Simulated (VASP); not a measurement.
# MgAl35N36 (a cell with a defect) in VASP: notebook, part 3 of 4

VASP 6.6.1. The steps go on from the part before.

**4. Single point, r2SCAN, collinear spin**

Contents of POSCAR:

```
MgAl35N36
1.0
    9.3892708692      0.0000000866      0.0000000000
   -4.6946355096      8.1313470524      0.0000000000
    0.0000000000      0.0000000000     10.0348065929
Al N Mg
35 36 1
Direct
    0.2222165726      0.1102956936      0.2488912479
    0.1087215950      0.2196671550      0.4999735167
    0.2219786593      0.1103591896      0.7497797646
    0.1104590036      0.2201428796      0.9991191741
    0.2198844018      0.4419668576      0.2476111584
    0.1106364647      0.5566998284      0.5008597372
    0.2188312020      0.4422006155      0.7507100598
    0.1106634624      0.5560140533      0.9989662926
    0.2224315161      0.7774893992      0.2493442053
    0.1113866469      0.8889031700      0.4993931691
    0.2223174949      0.7778779797      0.7498365742
    0.1114022395      0.8886246997      0.9997028635
    0.5564357357      0.1106968680      0.2486265755
    0.4426650689      0.2183650038      0.5011848166
    0.5563808162      0.1110796660      0.7498955453
    0.4435247696      0.2199712906      0.9986757222
    0.5570955029      0.4425639667      0.2458587602
    0.5574400902      0.4423273491      0.7510668275
    0.4444430477      0.5553349292      0.9992799656
    0.5575299244      0.7793996508      0.2477352591
    0.4435967158      0.8894237815      0.5004112149
    0.5578295050      0.7810452095      0.7508557881
    0.4440578264      0.8891291730      0.9991411133
    0.8891887613      0.1108939358      0.2491187085
    0.7782259500      0.2217676480      0.4996908634
    0.8889305511      0.1112119028      0.7497830264
    0.7781075126      0.2219330228      0.9996742003
    0.8890106920      0.4436400433      0.2486412400
    0.7816238522      0.5578666546      0.5010313583
    0.8889258275      0.4436685028      0.7499786850
    0.7795943547      0.5562460748      0.9989741521
    0.8898439778      0.7779667747      0.2490250845
    0.7803234450      0.8912725705      0.5001159296
    0.8897653241      0.7782193580      0.7498354359
    0.7795366525      0.8895215061      0.9991032678
    0.2220794045      0.1111634724      0.4400304609
    0.1110542439      0.2203506270      0.1888559723
    0.2218753490      0.1104950322      0.9397463195
    0.1111282804      0.2214282899      0.6904928949
    0.2048996973      0.4353516537      0.4362080432
    0.1114106558      0.5556788848      0.1892596466
    0.2216174274      0.4438877324      0.9419921223
    0.1113524386      0.5555075396      0.6908481768
    0.2222047409      0.7780085869      0.4403779271
    0.1118474435      0.8883034583      0.1901062776
    0.2223626546      0.7780297277      0.9400775444
    0.1116865864      0.8885639426      0.6897976196
    0.5559573197      0.1112993160      0.4394579909
    0.4442224327      0.2203186961      0.1888606197
    0.5559545880      0.1111461624      0.9400032467
    0.4446007290      0.2214002007      0.6908561538
    0.5655040306      0.4348970199      0.4352908069
    0.4447966889      0.5547400201      0.1920596033
    0.5558637301      0.4440627197      0.9423232959
    0.4449111031      0.5553631070      0.7049245137
    0.5645840537      0.7947457436      0.4365280604
    0.4444961662      0.8885131341      0.1894789698
    0.5560295082      0.7782806192      0.9422082183
    0.4448930419      0.8888608417      0.6906918512
    0.8886554694      0.1112789614      0.4394636330
    0.7783311224      0.2217076020      0.1900097933
    0.8887118908      0.1111689915      0.9397796063
    0.7781614002      0.2219595844      0.6898319494
    0.8889589422      0.4441626695      0.4394960237
    0.7797232143      0.5559151496      0.1892174144
    0.8888666413      0.4440893805      0.9399819800
    0.7786766673      0.5554350719      0.6908337730
    0.8892568628      0.7782118766      0.4400869992
    0.7794260377      0.8887165394      0.1891754405
    0.8894140719      0.7779145146      0.9399756291
    0.7788172144      0.8889727058      0.6906968576
    0.4437939264      0.5557139374      0.4951248844
```

Contents of INCAR.step1:

```
PREC = Accurate ; ENCUT = 520
ISMEAR = -1 ; SIGMA = 0.01
LREAL = Auto ; LASPH = T
NELM = 150 ; ISPIN = 2
MAGMOM = 0 0 0 0 0 0 0 0 0 0 0 0 0 0 0 0 0 0 0 0 0 0 0 0 0 0 0 0 0 0 0 0 0 0 0 0.02 0.02 0 0.01 0.18 0.03 0.06 0.01 0.01 0.01 0.01 0.01 0.09 0.03 0.01 0 0.31 0.03 0.06 0.31 0.19 0.03 0.06 0.01 0.04 0 0.01 0 0.1 0.03 0.01 0.01 0.01 0.02 0.01 0.01 0.02 ; NUPDOWN = 2.0
NBANDS = 190 ; NELECT = 286.0
GGA = PE ; ALGO = Normal
EDIFF = 1E-4 ; LWAVE = T
LCHARG = F ; LUSENCCL = F
```

Contents of INCAR.step2:

```
PREC = Accurate ; ENCUT = 520
EDIFF = 1E-7 ; ISMEAR = -1
SIGMA = 0.01 ; LREAL = Auto
LASPH = T ; NELM = 150
ALGO = Normal ; ISIF = 2
LWAVE = F ; LCHARG = F
ISPIN = 2 ; MAGMOM = 0 0 0 0 0 0 0 0 0 0 0 0 0 0 0 0 0 0 0 0 0 0 0 0 0 0 0 0 0 0 0 0 0 0 0 0.02 0.02 0 0.01 0.18 0.03 0.06 0.01 0.01 0.01 0.01 0.01 0.09 0.03 0.01 0 0.31 0.03 0.06 0.31 0.19 0.03 0.06 0.01 0.04 0 0.01 0 0.1 0.03 0.01 0.01 0.01 0.02 0.01 0.01 0.02
LORBIT = 11 ; NUPDOWN = 2.0
METAGGA = R2SCAN ; LMIXTAU = T
NBANDS = 190 ; NELECT = 286.0
ISTART = 1 ; LUSENCCL = F
```

Contents of KPOINTS:

```
Automatic mesh
0
Gamma
  1 1 1
  0.25 0.25 0.25
```

Potentials or basis: VASP PAW PBE potentials, release 64 (Al, N, Mg).

On the command line:

```
$ cat potpaw_PBE.64/Al/POTCAR potpaw_PBE.64/N/POTCAR potpaw_PBE.64/Mg/POTCAR > POTCAR
$ cp INCAR.step1 INCAR
$ mpirun -np 1 vasp_std > vasp.out
$ cp INCAR.step2 INCAR
$ mpirun -np 1 vasp_std > vasp.out
```

OUTCAR:

```text
PREC = Accurate
   ENCUT = 520
   EDIFF = 1E-7
   ISMEAR = -1
   LREAL = Auto
   LASPH = T
   NELM = 150
   ISIF = 2
   ISPIN = 2
   LORBIT = 11
   NUPDOWN = 2.0
   METAGGA = R2SCAN
   NELECT = 286.0
   ISTART = 1

 ion  position               nearest neighbor table
   1  0.222  0.110  0.249-  37 1.90  45 1.90  49 1.90  36 1.92  12 3.08   4 3.09  16 3.09  10 3.09
                            14 3.10   2 3.10  32 3.12   5 3.13   9 3.13  24 3.13  17 3.13  13 3.14
   2  0.109  0.220  0.500-  40 1.87  60 1.89  36 1.90  39 1.91  26 3.08  33 3.08  24 3.09   3 3.09
                             7 3.10   1 3.10   5 3.11  25 3.11  10 3.12  14 3.14  72 3.15   6 3.16
   3  0.222  0.110  0.750-  39 1.90  47 1.90  51 1.90  38 1.91  14 3.07  16 3.08   4 3.08  12 3.09
                            10 3.09   2 3.09  34 3.12  11 3.12   7 3.13  26 3.13  18 3.13  15 3.14
   4  0.110  0.220  0.999-  38 1.89  62 1.90  37 1.90  42 1.91   5 3.08   7 3.08   3 3.08  26 3.08
                             1 3.09  24 3.09  35 3.11  12 3.12  16 3.13  27 3.13  19 3.14   8 3.15
   5  0.220  0.442  0.248-  37 1.90  40 1.90  41 1.90  53 1.91   4 3.08  72 3.08   8 3.09  19 3.09
                            24 3.11   2 3.11  28 3.11   1 3.13   6 3.13   9 3.14  17 3.16  20 3.17
   6  0.111  0.557  0.501-  40 1.87  44 1.90  64 1.90  43 1.91  11 3.08  30 3.08   7 3.09  29 3.09
                             9 3.10  28 3.11  10 3.12  21 3.13   5 3.13  25 3.13  72 3.13   2 3.16
   7  0.219  0.442  0.751-  43 1.89  39 1.89  55 1.89  42 1.92   8 3.08   4 3.08   6 3.09  19 3.10
                             2 3.10  26 3.10  30 3.10   3 3.13  11 3.14  72 3.15  18 3.18  22 3.18
   8  0.111  0.556  0.999-  66 1.90  46 1.90  42 1.90  41 1.91   7 3.08  30 3.08  11 3.08   5 3.09
                            28 3.09   9 3.09  31 3.11  12 3.12  23 3.13  27 3.13  19 3.14   4 3.15
   9  0.222  0.777  0.249-  45 1.90  41 1.90  57 1.90  44 1.92  12 3.09  23 3.09   8 3.09  10 3.09
[... 87 lines left out ...]
  70  0.889  0.778  0.940-  35 1.90  31 1.90  12 1.90  34 1.91
  71  0.779  0.889  0.691-  22 1.90  34 1.90  26 1.90  33 1.91
  72  0.444  0.556  0.495-  40 2.03  56 2.03  52 2.06  55 2.11  20 3.08   5 3.08  17 3.11   6 3.13
                            21 3.13   7 3.15   2 3.15  22 3.15  33 3.16  29 3.16  14 3.16  18 3.16

  LATTYP: Found a hexagonal cell.
[... 1281 lines left out ...]
      2      -9.5967      1.00000
      3      -9.5828      1.00000
      4      -9.4548      1.00000
      5      -9.1929      1.00000
      6      -9.1570      1.00000
[... 937 lines left out ...]
    154      12.3103      0.00000
    155      12.3501      0.00000
 [bands above 155 left out]

------------------------ aborting loop because EDIFF is reached ----------------------------------------

  FORCE on cell =-STRESS in cart. coord.  units (eV):
  Direction    XX          YY          ZZ          XY          YZ          ZX
  --------------------------------------------------------------------------------------
  -------------------------------------------------------------------------------------
  Total      -26.3776080    -26.6212253    -26.2237293     -0.3102178      0.1308926      0.0756070
  in kB      -55.1623321    -55.6717982    -54.8405323     -0.6487449      0.2737299      0.1581136
  external PRESSURE =     -55.2248875 kB  Pullay stress =       0.0000000 kB

 VOLUME and BASIS-vectors are now :
 -----------------------------------------------------------------------------
  energy-cutoff  :      520.00
  volume of cell :      766.13
      direct lattice vectors                 reciprocal lattice vectors
     9.389270869  0.000000087  0.000000000     0.106504542  0.061490427 -0.000000000
    -4.694635510  8.131347052  0.000000000    -0.000000001  0.122980853  0.000000000
     0.000000000  0.000000000 10.034806593     0.000000000 -0.000000000  0.099653141

 POSITION                                       TOTAL-FORCE (eV/Angst)
 -----------------------------------------------------------------------------------
      1.56865      0.89685      2.49758         0.066041     -0.030053      0.013301
     -0.01044      1.78619      5.01714         0.142199     -0.084579      0.106893
      1.56612      0.89737      7.52389         0.020261     -0.049854      0.012295
      0.00364      1.79006     10.02597        -0.035259      0.010465     -0.020558
     -0.01032      3.59379      2.48473        -0.017165      0.082313     -0.112985
     -1.57471      4.52672      5.02603        -0.148234      0.003430     -0.019071
[... 64 lines left out ...]
      3.13912      7.22855      6.93101        -0.090132      0.005972     -0.065042
      1.55803      4.51870      4.96848         0.101421     -0.048899     -0.119106
 -----------------------------------------------------------------------------------
    total drift:                                0.014936     -0.004289     -0.261412

  FREE ENERGIE OF THE ION-ELECTRON SYSTEM (eV)
  ---------------------------------------------------
  free  energy   TOTEN  =      -692.3228741426 eV

  energy  without entropy=     -692.3228478532  energy(sigma->0) =     -692.32286100

 total charge

# of ion       s       p       d       tot
------------------------------------------
    1        0.363   0.436   0.000   0.799
    2        0.367   0.445   0.000   0.812
    3        0.364   0.437   0.000   0.801
    4        0.365   0.438   0.000   0.803
    5        0.365   0.438   0.000   0.802
    6        0.367   0.443   0.000   0.810
[... 64 lines left out ...]
   71        1.230   2.649   0.000   3.880
   72        0.184   0.182   0.063   0.429
--------------------------------------------------
tot         57.336 110.551   0.063 167.949

 magnetization (x)

# of ion       s       p       d       tot
------------------------------------------
    1       -0.000  -0.000   0.000  -0.001
    2       -0.002  -0.001   0.000  -0.003
    3       -0.000   0.000   0.000  -0.000
    4       -0.001   0.000   0.000  -0.000
    5       -0.001  -0.001   0.000  -0.002
    6       -0.002  -0.000   0.000  -0.002
[... 64 lines left out ...]
   71       -0.000   0.006   0.000   0.006
   72       -0.006   0.024   0.010   0.028
--------------------------------------------------
tot          0.009   1.447   0.010   1.466
```

Wall time 21 min (1 × NVIDIA H100 80GB with 1 thread of AMD EPYC 7R13 (Zen 3), shared host); peak memory 2.6 GiB.

Results:

* Free energy: -692.3229 eV
* Largest force: 0.225 eV/Å
* Net moment: 2.00 μB per cell
* Site moments: Al -0.00, +0.00 (each value once); N +0.01, +0.02, +0.18, +0.03, +0.05, +0.07, +0.23, +0.27, -0.00, +0.00 (each value once); Mg +0.03 μB
* Valence electrons inside the program's atomic spheres: Al 0.80, 0.81, 0.79 (each value once); N 3.88, 3.85, 3.87, 3.83, 3.86, 3.81 (each value once); Mg 0.43

Forces in eV/Å, atoms in the order of the input:
```
Al   0.066 -0.030  0.013
Al   0.142 -0.085  0.107
Al   0.020 -0.050  0.012
Al  -0.035  0.010 -0.021
Al  -0.017  0.082 -0.113
Al  -0.148  0.003 -0.019
Al  -0.142 -0.090  0.081
Al  -0.034  0.053  0.049
Al   0.031 -0.012 -0.042
Al  -0.036  0.026  0.021
Al   0.013  0.017  0.044
Al  -0.011 -0.005  0.004
Al  -0.017 -0.001  0.006
Al   0.021  0.010 -0.049
Al   0.025 -0.018  0.027
Al  -0.020  0.021  0.042
Al   0.033  0.003 -0.005
Al   0.203 -0.076  0.061
Al  -0.007  0.002  0.091
Al  -0.041  0.013 -0.099
Al  -0.094  0.137  0.048
Al   0.006  0.207  0.068
Al  -0.074  0.045  0.043
Al  -0.016 -0.020 -0.096
Al  -0.125  0.088  0.007
Al   0.011 -0.010  0.045
Al  -0.038  0.022  0.005
Al   0.051  0.014  0.015
Al   0.072 -0.060 -0.010
Al   0.015  0.001  0.010
Al   0.015  0.030  0.018
Al   0.057 -0.043  0.000
Al   0.156 -0.085  0.102
Al   0.074 -0.027  0.032
Al   0.030  0.008  0.020
N    0.002 -0.009  0.008
N   -0.047  0.032  0.054
N    0.044 -0.011 -0.007
N   -0.036  0.053 -0.050
N   -0.058  0.001  0.018
N   -0.016 -0.027  0.003
N    0.092  0.005 -0.078
N    0.012 -0.010 -0.033
N    0.086 -0.059 -0.010
N   -0.061  0.032  0.001
N    0.038 -0.050 -0.035
N   -0.055  0.023 -0.021
N    0.055 -0.048  0.012
N   -0.038  0.032  0.002
N    0.049 -0.041 -0.035
N   -0.049  0.053 -0.013
N   -0.007 -0.037  0.100
N   -0.038  0.020  0.047
N   -0.019 -0.006 -0.090
N   -0.008 -0.031  0.058
N   -0.016  0.039 -0.023
N   -0.008  0.003 -0.007
N    0.040 -0.096 -0.099
N   -0.010 -0.028 -0.035
N    0.016 -0.006 -0.029
N   -0.015  0.010  0.006
N    0.053 -0.022 -0.008
N   -0.017  0.008 -0.024
N    0.025 -0.017  0.020
N   -0.083  0.001 -0.033
N    0.029 -0.026 -0.022
N   -0.092  0.024 -0.014
N   -0.017  0.020  0.011
N   -0.065  0.040  0.015
N    0.014 -0.010 -0.021
N   -0.090  0.006 -0.065
Mg   0.101 -0.049 -0.119
```

Caveat: the k points lie up to 0.39 Å⁻¹ apart; the cell carries a net charge on a neutralising background, which shifts energy and pressure; the cell is charged against a uniform background, so pressure and absolute levels hang on convention; the PAW data sets were made with another functional, which shifts forces and pressure a little; the total moment is fixed, so each spin has its own Fermi level and the state may be an excited one.

**5. Single point, PBE**

Contents of INCAR:

```
  ALGO = Normal
  EDIFF = 1E-6
  ENCUT = 520
  GGA = PE
  ISIF = 2
  ISMEAR = -1
  LASPH = T
  LCHARG = F
  LREAL = Auto
  LUSENCCL = F
  LWAVE = F
  NBANDS = 186
  NELECT = 288.0
  NELM = 60
  PREC = Accurate
  SIGMA = 0.01
```

Contents of KPOINTS:

```
Automatic mesh
0
Gamma
  2 2 2
  0.5 0.5 0.5
```

Contents of POSCAR:

```
MgAl35N36
1.0
    9.3892708692      0.0000000866      0.0000000000
   -4.6946355096      8.1313470524      0.0000000000
    0.0000000000      0.0000000000     10.0348065929
Al N Mg
35 36 1
Direct
    0.2224118859      0.1114036855      0.2499296653
    0.1105358895      0.2234706795      0.4988283116
    0.2224626430      0.1115897800      0.7490099192
    0.1107046950      0.2219291895      0.9998070601
    0.2209035723      0.4438907682      0.2503616760
    0.1104696234      0.5539282774      0.4988709263
    0.2233538573      0.4450910225      0.7509406946
    0.1106612832      0.5557041971      0.9997964206
    0.2223779333      0.7777305452      0.2499898518
    0.1110604223      0.8890337978      0.4993297485
    0.2223744562      0.7776711944      0.7489566577
    0.1110872727      0.8890009408      0.9996091814
    0.5551471245      0.1108955448      0.2506594568
    0.4462207290      0.2235265185      0.4988280773
    0.5554795191      0.1111323878      0.7489670859
    0.4444168827      0.2218681126      0.9997809137
    0.5562965165      0.4438553703      0.2502593767
    0.5550389839      0.4450328312      0.7509153337
    0.4444096387      0.5556776630      0.9984739104
    0.5562924559      0.7792390296      0.2503026828
    0.4461539512      0.8895740260      0.4988285903
    0.5550295920      0.7767988774      0.7509600670
    0.4443559646      0.8894111944      0.9997971842
    0.8891678199      0.1109682561      0.2506458057
    0.7778066199      0.2222833360      0.4986073604
    0.8889961179      0.1111385801      0.7490098264
    0.7777471247      0.2222821570      0.9997196040
    0.8891978580      0.4449504577      0.2506616432
    0.7765229993      0.5538171594      0.4988073882
    0.8889287145      0.4445704096      0.7489852540
    0.7781902759      0.5556564052      0.9997733890
    0.8887050678      0.7776977561      0.2499638365
    0.7766560476      0.8895844483      0.4988202944
    0.8885127888      0.7776262215      0.7489601696
    0.7781903725      0.8894023708      0.9997927149
    0.2220339643      0.1112620750      0.4404231878
    0.1108228656      0.2208160750      0.1891986974
    0.2219058593      0.1111571890      0.9397234130
    0.1112074805      0.2221004892      0.6905863503
    0.2075227026      0.4373858295      0.4360060462
    0.1107905043      0.5562558744      0.1891843255
    0.2200790659      0.4437438342      0.9421796822
    0.1111496432      0.5553589954      0.6905495711
    0.2219002074      0.7781339959      0.4405140582
    0.1113178249      0.8887956519      0.1901745458
    0.2218625784      0.7781905945      0.9396757366
    0.1112488799      0.8887953381      0.6901141793
    0.5550501647      0.1111632661      0.4405737701
    0.4439091207      0.2207366623      0.1891763587
    0.5556556069      0.1115162513      0.9397012475
    0.4446885879      0.2220802423      0.6905305612
    0.5624763812      0.4375842260      0.4359704882
    0.4447024414      0.5554386220      0.1901830645
    0.5563049429      0.4437312031      0.9421709306
    0.4446432008      0.5554640688      0.7036921426
    0.5627555156      0.7926286860      0.4359552022
    0.4438391898      0.8893212463      0.1892158227
    0.5563522276      0.7800127789      0.9421941907
    0.4446484998      0.8888527019      0.6905539158
    0.8889153591      0.1112221460      0.4404608931
    0.7780190053      0.2221044924      0.1903784801
    0.8886238777      0.1115157082      0.9396972011
    0.7779538080      0.2220822154      0.6898567872
    0.8889019687      0.4450162181      0.4405384244
    0.7793836957      0.5562321593      0.1891908285
    0.8885459958      0.4444357606      0.9397027644
    0.7779801812      0.5553609021      0.6905346783
    0.8887722648      0.7780273460      0.4404539320
    0.7793686709      0.8893672399      0.1891810792
    0.8889138629      0.7781377208      0.9396781548
    0.7779548018      0.8888676266      0.6905613169
    0.4444003194      0.5557377691      0.4988665399
```

On the command line:

```
$ cat potpaw_PBE.64/Al/POTCAR potpaw_PBE.64/N/POTCAR potpaw_PBE.64/Mg/POTCAR > POTCAR
$ mpirun -np 1 vasp_std > vasp.out
```

It took 5.5 min on 1 × NVIDIA H100 80GB with 1 thread of AMD EPYC 7R13 (Zen 3), shared host; peak memory 2.3 GiB.

It converged, with:

| Item | Value |
| --- | --- |
| Free energy | -524.5435 eV |
| Largest force | 0.078 eV/Å |

Forces on the atoms (eV/Å):
```
Al   0.026 -0.012 -0.010
Al  -0.015  0.008 -0.010
Al   0.023 -0.015 -0.034
Al  -0.028  0.013 -0.024
Al   0.030 -0.021 -0.029
Al  -0.023  0.026 -0.009
Al   0.028 -0.014 -0.019
Al  -0.024  0.009 -0.027
Al   0.015 -0.012 -0.013
Al  -0.026  0.012 -0.019
Al   0.032 -0.021 -0.033
Al  -0.031  0.014 -0.019
Al   0.022 -0.010 -0.023
Al  -0.033  0.015 -0.015
Al   0.024 -0.021 -0.019
Al  -0.024  0.020 -0.023
Al   0.023 -0.018 -0.018
Al   0.028 -0.015 -0.017
Al  -0.021  0.011 -0.010
Al   0.028 -0.015 -0.024
Al  -0.038  0.009 -0.004
Al   0.027 -0.027 -0.022
Al  -0.019  0.015 -0.025
Al   0.038 -0.018 -0.028
Al  -0.027  0.014 -0.017
Al   0.025 -0.020 -0.022
Al  -0.023  0.020 -0.022
Al   0.022 -0.012 -0.027
Al  -0.029  0.024 -0.010
Al   0.025 -0.011 -0.018
Al  -0.028  0.011 -0.024
Al   0.024 -0.013 -0.014
Al  -0.019  0.010 -0.008
Al   0.018 -0.018 -0.030
Al  -0.022  0.019 -0.025
N    0.031 -0.020  0.027
N   -0.044  0.022  0.017
N    0.043 -0.020  0.018
N   -0.038  0.021  0.012
N    0.021 -0.015  0.006
N   -0.040  0.024  0.020
N    0.038 -0.016  0.015
N   -0.036  0.026  0.024
N    0.054 -0.028  0.014
N   -0.035  0.018  0.011
N    0.048 -0.025  0.022
N   -0.035  0.026  0.023
N    0.030 -0.015  0.019
N   -0.038  0.024  0.018
N    0.040 -0.023  0.019
N   -0.035  0.021  0.022
N    0.065 -0.039  0.016
N   -0.049  0.028  0.028
N    0.043 -0.023  0.021
N   -0.047  0.030  0.047
N    0.027 -0.015  0.007
N   -0.038  0.021  0.013
N    0.033 -0.022  0.016
N   -0.039  0.027  0.020
N    0.048 -0.029  0.038
N   -0.043  0.022  0.025
N    0.028 -0.020  0.025
N   -0.037  0.024  0.015
N    0.029 -0.017  0.023
N   -0.039  0.019  0.015
N    0.042 -0.029  0.022
N   -0.035  0.021  0.019
N    0.040 -0.016  0.024
N   -0.040  0.020  0.017
N    0.037 -0.022  0.022
N   -0.032  0.030  0.016
Mg  -0.021  0.014 -0.026
```

Levels at points of the mesh, in eV from the Fermi level:
```tsv
k point	band 140	band 141	band 142	band 143	band 144	band 145	band 146	band 147	band 148	band 149
(0.25, 0.25, 0.25)	-0.77	-0.74	-0.61	-0.36	-0.34	4.82	4.85	4.90	5.13	5.18
```

Caveat: the cell carries a net charge on a neutralising background, which shifts energy and pressure; the cell is charged against a uniform background, so pressure and absolute levels hang on convention.

(Continued in part 4 of 4.)
